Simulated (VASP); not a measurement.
Runs of VASP 6.6.1 on AgCl. It takes space group P6_3/mmc (No. 194, hexagonal). Conventional cell: a = 4.005 Å, b = 4.005 Å, c = 6.201 Å, α = 90.00°, β = 90.00°, γ = 120.00°. Ag (site symmetry -3m) has 6 Cl at 2.78 Å and 2 Ag at 3.10 Å within 3.7 Å. Within 3.7 Å of Cl (site symmetry -6m2) lie 6 Ag at 2.78 Å. 

| level | k mesh | cutoff (eV) | gap on the mesh (eV) | pressure (GPa) |
| --- | --- | --- | --- | --- |
| PBE | 6 × 6 × 2 | 500 | 0.91 | 1.5 |
| PBEsol | 6 × 6 × 2 | 500 | 0.74 | -2.7 |
| PBE | 6 × 6 × 4 | 500 | 0.91 | 1.5 |
| r2SCAN | 3 × 3 × 2 | 550 | 1.43 | 0.1 |
| r2SCAN | 6 × 6 × 2 | 550 | 1.43 | (a) |

Alike in all rows: task single point; potentials or basis VASP PAW PBE potentials, release 64 (Ag, Cl); no spin polarisation; cell as given; smearing gaussian 0.01 eV.

**Question.** Estimate the missing entries.

**Answer.** (a) -0.1.

Caveats: some runs use coarse meshes; the PAW data sets were made with another functional, which shifts forces and pressure a little (at least some runs); semilocal functionals underestimate gaps, and a narrow one can read as zero (at least some runs).

A k mesh can miss the band edges, and the runs leave out spin-orbit coupling on Ag.

Wall time of the runs with 4 atoms in the input: PBEsol single point, 29 s; PBE single point (2 runs), 28 to 40 s each; r2SCAN single point (2 runs), 65 s to 1.7 min each. They ran on one MPI rank of Intel Xeon Platinum 8259CL (Skylake/Cascade Lake). This isn't a like-for-like benchmark. The hosts were shared with other jobs, which can slow a run.
